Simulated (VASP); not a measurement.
Here is a VASP 6.6.1 calculation.

INCAR

```
SYSTEM = SiRu
PREC = Accurate ; ENCUT = 520
EDIFF = 1E-7 ; ISMEAR = 0
SIGMA = 0.1 ; LREAL = .False.
LASPH = .True. ; NELM = 100
ALGO = Normal ; ISIF = 2
LWAVE = .False. ; LCHARG = .False.
GGA = PE ; NBANDS = 16
```

File KPOINTS:

```
regular mesh
0
Gamma
  14 14 14
  0 0 0
```

POSCAR

```
SiRu
1.0
    2.9359697289      0.0000000000      0.0000000000
    0.0000000000      2.9359697289      0.0000000000
    0.0000000000      0.0000000000      2.9359697289
Si Ru
1 1
Direct
    0.5000000000      0.5000000000      0.5000000000
    0.0000000000      0.0000000000      0.0000000000
```

Potentials or basis: VASP PAW PBE potentials, release 64 (Si, Ru_pv).

Launch:

```bash
$ cat potpaw_PBE.64/Si/POTCAR potpaw_PBE.64/Ru_pv/POTCAR > POTCAR
$ mpirun -np 1 vasp_std > vasp.out
```

Problem. Predict the pressure.

Solution. 0.0 GPa.

Problem. Estimate the band gap on the k mesh.

Solution. Zero (band 9 reaches 13.86 eV, above the bottom of band 10 at 12.94 eV).

The PBE single point behind this (2 atoms in its input) took 18 s (wall time) on one MPI rank of Intel Xeon Platinum 8488C (Sapphire Rapids). The host was shared with other jobs.
